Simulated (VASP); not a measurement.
# MnO2 (P4_2/mnm) in VASP: settings compared

MnO2 is run at these levels: PBEsol, PBE0; tasks: single point.

Program: VASP 6.6.1. These are calculated values, not measurements. Logs are shortened: lines on timing, memory, paths and dates and some standing lists are left out, and cuts for length are marked.

### 1 The cell of the first run

Symmetry: P4_2/mnm, No. 136, tetragonal system. Conventional cell: a = 4.400 Å, b = 4.400 Å, c = 2.867 Å, α = 90.00°, β = 90.00°, γ = 90.00°. Within 2.5 Å of Mn (site symmetry mmm) lie 6 O at 1.88 to 1.90 Å. O (site symmetry m2m) has 3 Mn at 1.88 to 1.90 Å and 1 O at 2.43 Å within 2.5 Å.

### 2 Single point, PBEsol, collinear spin, antiferromagnetic start

The input, INCAR:

```
SYSTEM = MnO2
PREC = Accurate ; ENCUT = 520
EDIFF = 1E-6 ; ISMEAR = -1
SIGMA = 0.05 ; LREAL = .False.
LASPH = .True. ; NELM = 150
ALGO = Normal ; ISIF = 2
LWAVE = .False. ; LCHARG = .True.
ISPIN = 2 ; MAGMOM = 4 -4 0 0 0 0
LORBIT = 11 ; LMAXMIX = 4
GGA = PS ; LELF = .True.
LVHAR = .True. ; NBANDS = 38
```

The input, KPOINTS:

```
regular mesh
0
Gamma
  6 6 9
  0 0 0
```

The input, POSCAR:

```
MnO2
1.0
    4.4004184607      0.0000000000      0.0000000000
    0.0000000000      4.4004184607      0.0000000000
    0.0000000000      0.0000000000      2.8670779400
Mn O
2 4
Direct
    0.5000000000      0.5000000000      0.5000000000
    0.0000000000      0.0000000000      0.0000000000
    0.8049161500      0.1950838500      0.5000000000
    0.6950838500      0.6950838500      0.0000000000
    0.1950838500      0.8049161500      0.5000000000
    0.3049161500      0.3049161500      0.0000000000
```

Potentials or basis: VASP PAW PBE potentials, release 64 (Mn_pv, O).

On the command line:

```
$ cat potpaw_PBE.64/Mn_pv/POTCAR potpaw_PBE.64/O/POTCAR > POTCAR
$ mpirun -np 1 vasp_std > vasp.out
```

OUTCAR:

```text
SYSTEM = MnO2
   PREC = Accurate
   ENCUT = 520
   EDIFF = 1E-6
   ISMEAR = -1
   LREAL = .False.
   LASPH = .True.
   NELM = 150
   ISIF = 2
   ISPIN = 2
   LORBIT = 11
   GGA = PS

 ion  position               nearest neighbor table
   1  0.500  0.500  0.500-   4 1.88   6 1.88   4 1.88   6 1.88   5 1.90   3 1.90
   2  0.000  0.000  0.000-   3 1.88   5 1.88   3 1.88   5 1.88   4 1.90   6 1.90
   3  0.805  0.195  0.500-   2 1.88   2 1.88   1 1.90
   4  0.695  0.695  0.000-   1 1.88   1 1.88   2 1.90
   5  0.195  0.805  0.500-   2 1.88   2 1.88   1 1.90
   6  0.305  0.305  0.000-   1 1.88   1 1.88   2 1.90

  LATTYP: Found a simple tetragonal cell.
 ALAT       =     4.4004184607
 C/A-ratio  =     0.6515466576

  Lattice vectors:

 A1 = (   4.4004184607,   0.0000000000,   0.0000000000)
 A2 = (   0.0000000000,   4.4004184607,   0.0000000000)
 A3 = (   0.0000000000,   0.0000000000,   2.8670779400)

Analysis of symmetry for initial positions (statically):
=====================================================================
 Subroutine PRICEL returns:
 Original cell was already a primitive cell.

 Routine SETGRP: Setting up the symmetry group for a
 simple tetragonal supercell.

 Subroutine GETGRP returns: Found 16 space group operations
 (whereof  8 operations were pure point group operations)
 out of a pool of 16 trial point group operations.

The static configuration has the point symmetry D_2h.
 The point group associated with its full space group is D_4h.

Analysis of symmetry for dynamics (positions and initial velocities):
=====================================================================
 Subroutine PRICEL returns:
 Original cell was already a primitive cell.

 Routine SETGRP: Setting up the symmetry group for a
 simple tetragonal supercell.

 Subroutine GETGRP returns: Found 16 space group operations
 (whereof  8 operations were pure point group operations)
 out of a pool of 16 trial point group operations.

The dynamic configuration has the point symmetry D_2h.
 The point group associated with its full space group is D_4h.

Analysis of structural, dynamic, and magnetic symmetry:
=====================================================================
 Subroutine PRICEL returns:
 Original cell was already a primitive cell.

 Routine SETGRP: Setting up the symmetry group for a
 simple tetragonal supercell.

 Subroutine GETGRP returns: Found 16 space group operations
 (whereof  8 operations were pure point group operations)
 out of a pool of 16 trial point group operations.

The overall configuration has the point symmetry D_2h.
 The point group associated with its full space group is D_4h.

 Subroutine INISYM returns: Found 16 space group operations
 (whereof  8 operations are pure point group operations),
 and found     1 'primitive' translations

----------------------------------------------------------------------------------------

                                     Primitive cell

  volume of cell :      55.5172

  direct lattice vectors                    reciprocal lattice vectors
     4.400418461  0.000000000  0.000000000     0.227251115  0.000000000  0.000000000
     0.000000000  4.400418461  0.000000000     0.000000000  0.227251115  0.000000000
     0.000000000  0.000000000  2.867077940     0.000000000  0.000000000  0.348787170

  length of vectors
     4.400418461  4.400418461  2.867077940     0.227251115  0.227251115  0.348787170

  position of ions in fractional coordinates (direct lattice)
     0.500000000  0.500000000  0.500000000
     0.000000000  0.000000000  0.000000000
     0.804916150  0.195083850  0.500000000
     0.695083850  0.695083850  0.000000000
     0.195083850  0.804916150  0.500000000
     0.304916150  0.304916150  0.000000000

  ion indices of the primitive-cell ions
   primitive index   ion index
                 1           1
                 2           2
                 3           3
                 4           4
                 5           5
                 6           6

[... 31 lines left out ...]
  0.500000  0.000000  0.000000      2.000000
  0.166667  0.166667  0.000000      4.000000
  0.333333  0.166667  0.000000      8.000000
[... 16 lines left out ...]
  0.333333  0.000000  0.222222      8.000000
  0.500000  0.000000  0.222222      4.000000
 [... further k-points ...]
   k-points           NKPTS =     50   k-points in BZ     NKDIM =     50   number of bands    NBANDS=     38
   number of dos      NEDOS =    301   number of ions     NIONS =      6
   total plane-waves  NPLWV =  31104
   dimension x,y,z NGX =    36 NGY =   36 NGZ =   24
   dimension x,y,z NGXF=    72 NGYF=   72 NGZF=   48
   ions per type =               2   4
   NGX,Y,Z   is equivalent  to a cutoff of  13.60, 13.60, 13.92 a.u.
   NGXF,Y,Z  is equivalent  to a cutoff of  27.20, 27.20, 27.83 a.u.
 SYSTEM =  MnO2
   PREC   = accura    normal or accurate (medium, high low for compatibility)
   ISTART =      0    job   : 0-new  1-cont  2-samecut
   ICHARG =      2    charge: 1-file 2-atom 10-const
   ISPIN  =      2    spin polarized calculation?
   LNONCOLLINEAR =      F non collinear calculations
   LSORBIT =      F    spin-orbit coupling
   LASPH  =      T    aspherical Exc in radial PAW
   ENCUT  =  520.0 eV  38.22 Ry    6.18 a.u.   8.18  8.18  5.33*2*pi/ulx,y,z
   NELM   =    150;   NELMIN=  2; NELMDL= -5     # of ELM steps
   EDIFF  = 0.1E-05   stopping-criterion for ELM
   LREAL  =      F    real-space projection
   EDIFFG = 0.1E-04   stopping-criterion for IOM
   NSW    =      0    number of steps for IOM
   IBRION =     -1    ionic relax: 0-MD 1-quasi-New 2-CG
   NFREE  =      0    steps in history (QN), initial steepest desc. (CG)
   ISIF   =      2    stress and relaxation
   ISYM   =      2    0-nonsym 1-usesym 2-fastsym
   POTIM  = 0.5000    time-step for ionic-motion
   TEBEG  =    0.0;   TEEND  =   0.0 temperature during run
   PSTRESS=    0.0 pullay stress
   NELECT =      50.0000    total number of electrons
   NUPDOWN=      -1.0000    fix difference up-down
   EMIN   =  10.00;   EMAX   =-10.00  energy-range for DOS
   EFERMI =   0.00;   METHOD = LEGACY
   ISMEAR =    -1;   SIGMA  =   0.05  broadening in eV -4-tet -1-fermi 0-gaus
   EFERMI_NEDOS =   21; number of points for ismear=-14 and -15
   IALGO  =     38    algorithm
   IMIX   =      4    mixing-type and parameters
     AMIX     =   0.40;   BMIX     =  1.00
     AMIX_MAG =   1.60;   BMIX_MAG =  1.00
  volume/ion in A,a.u.               =       9.25        62.44
  Fermi-wavevector in a.u.,A,eV,Ry     =   1.580965  2.987591 34.007101  2.499451
  Thomas-Fermi vector in A             =   2.681113
   LORBIT       =     11    0 simple, 1 ext, 2 COOP (PROOUT), +10 PAW based schemes
   GGA     = PS    functional components
   LHFCALC =     F    Hartree Fock is set to
   AEXX    =    0.0000 exact exchange contribution
   IVDW    =     0    specifies the selected vdW correction
   LEPSILON=     F    determine dielectric tensor
   LRPA    =     F    only Hartree local field effects (RPA)
 spin polarized calculation
  energy-cutoff  :      520.00
  volume of cell :       55.52
 maximum number of plane-waves:      1514
 NGX is ok and might be reduce to    36

 number of electron      49.9999968 magnetization       0.0000000

 number of electron      49.9999968 magnetization      -0.0000000

 Free energy of the ion-electron system (eV)
  ---------------------------------------------------
  ext. energy  EPLUGINS =         0.00000000
  ---------------------------------------------------
  free energy    TOTEN  =       -50.58861854 eV

  energy without entropy =      -50.57847809  energy(sigma->0) =      -50.58354832

 E-fermi :   5.2782     XC(G=0): -12.3239

 val. band max:        5.2732805776   @ k =   0.3333   0.3333   0.0000
 cond. band min:       5.2843489903   @ k =   0.0000   0.0000   0.4444
 fundamental gap:      0.0110684127
 Fermi energy:         5.2782212270

 spin component 1

 k-point     1 :       0.0000    0.0000    0.0000
  band No.  band energies     occupation
      1     -45.1179      1.00000
      2     -45.0294      1.00000
      3     -44.9610      1.00000
      4     -42.3659      1.00000
      5     -42.3287      1.00000
      6     -42.2929      1.00000
[... 949 lines left out ...]
     36      19.2835      0.00000
     37      20.7896      0.00000

 [... further k-points ...]

 spin component 2

 k-point     1 :       0.0000    0.0000    0.0000
  band No.  band energies     occupation
      1     -45.1179      1.00000
      2     -45.0294      1.00000
      3     -44.9610      1.00000
      4     -42.3659      1.00000
      5     -42.3287      1.00000
      6     -42.2929      1.00000
[... 949 lines left out ...]
     36      19.2835      0.00000
     37      20.7896      0.00000

 [... further k-points ...]

 [bands above 37 left out]

------------------------ aborting loop because EDIFF is reached ----------------------------------------

  FORCE on cell =-STRESS in cart. coord.  units (eV):
  Direction    XX          YY          ZZ          XY          YZ          ZX
  --------------------------------------------------------------------------------------
  -------------------------------------------------------------------------------------
  Total       -1.7078688     -1.7078688     -2.3743825      0.0000000      0.0000000      0.0000000
  in kB      -49.2875966    -49.2875966    -68.5225974      0.0000000      0.0000000      0.0000000
  external PRESSURE =     -55.6992635 kB  Pullay stress =       0.0000000 kB

 VOLUME and BASIS-vectors are now :
 -----------------------------------------------------------------------------
  energy-cutoff  :      520.00
  volume of cell :       55.52
      direct lattice vectors                 reciprocal lattice vectors
     4.400418461  0.000000000  0.000000000     0.227251115  0.000000000  0.000000000
     0.000000000  4.400418461  0.000000000     0.000000000  0.227251115  0.000000000
     0.000000000  0.000000000  2.867077940     0.000000000  0.000000000  0.348787170

 POSITION                                       TOTAL-FORCE (eV/Angst)
 -----------------------------------------------------------------------------------
      2.20021      2.20021      1.43354         0.000000      0.000000      0.000000
      0.00000      0.00000      0.00000         0.000000      0.000000      0.000000
      3.54197      0.85845      1.43354        -0.063874      0.063874      0.000000
      3.05866      3.05866      0.00000         0.063874      0.063874      0.000000
      0.85845      3.54197      1.43354         0.063874     -0.063874     -0.000000
      1.34176      1.34176      0.00000        -0.063874     -0.063874     -0.000000
 -----------------------------------------------------------------------------------
    total drift:                                0.000000      0.000000      0.000000

  FREE ENERGIE OF THE ION-ELECTRON SYSTEM (eV)
  ---------------------------------------------------
  free  energy   TOTEN  =       -50.5886185422 eV

  energy  without entropy=      -50.5784780911  energy(sigma->0) =      -50.58354832

 total charge

# of ion       s       p       d       tot
------------------------------------------
    1        0.358   6.475   4.932  11.766
    2        0.358   6.475   4.932  11.766
    3        1.564   3.437   0.000   5.001
    4        1.564   3.437   0.000   5.001
    5        1.564   3.437   0.000   5.001
    6        1.564   3.437   0.000   5.001
--------------------------------------------------
tot          6.973  26.698   9.865  43.535

 magnetization (x)

# of ion       s       p       d       tot
------------------------------------------
    1        0.012   0.020   2.438   2.471
    2       -0.012  -0.020  -2.438  -2.471
    3       -0.001  -0.046   0.000  -0.047
    4        0.001   0.046   0.000   0.047
    5       -0.001  -0.046   0.000  -0.047
    6        0.001   0.046   0.000   0.047
--------------------------------------------------
tot          0.000   0.000   0.000   0.000
```

Run time: 3.2 min. Hardware: 1 thread of AMD EPYC 7R13, shared host; peak memory 0.29 GiB.

Results:

| Item | Value |
| --- | --- |
| Free energy | -50.5886 eV |
| Pressure | -5.6 GPa |
| Largest force | 0.090 eV/Å |
| Band gap on the k mesh | zero (filled and empty bands overlap) |
| Net moment | 0.00 μB per cell |
| Site moments | Mn +2.47, -2.47; O -0.05, +0.05 (each value once) μB |
| Valence electrons inside the program's atomic spheres | Mn 11.77; O 5.00 |

Forces in eV/Å, atoms in the order of the input:
```
Mn   0.000  0.000  0.000
Mn   0.000  0.000  0.000
O   -0.064  0.064  0.000
O    0.064  0.064  0.000
O    0.064 -0.064  0.000
O   -0.064 -0.064  0.000
```

Levels at points of the mesh, in eV from the Fermi level:
Spin up:
```tsv
k point	band 23	band 24	band 25	band 26	band 27	band 28
(0.00, 0.00, 0.00)	-1.16	-1.11	-0.45	-0.29	0.28	1.12
(0.50, 0.00, 0.00)	-1.47	-1.23	-0.46	0.74	1.08	1.71
(0.50, 0.50, 0.00)	-2.10	-2.06	-0.36	0.22	0.27	2.09
```
Spin down:
```tsv
k point	band 22	band 23	band 24	band 25	band 26	band 27	band 28	band 29
(0.00, 0.00, 0.00)	-1.55	-1.16	-1.11	-0.45	-0.29	0.28	1.12	1.93
(0.50, 0.00, 0.00)	-1.51	-1.47	-1.23	-0.46	0.74	1.08	1.71	2.36
(0.50, 0.50, 0.00)	-2.16	-2.10	-2.06	-0.36	0.22	0.27	2.09	2.18
```

Caveat: the cell stands under tension; the PAW data sets were made with another functional, which shifts forces and pressure a little; semilocal functionals often make such compounds metallic where correlation or magnetic order opens a gap, which also shifts bond lengths. With open d or f shells a metallic result of PBEsol can be an artefact of self-interaction; +U or a hybrid may open a gap.

[end of part 1 of 2]
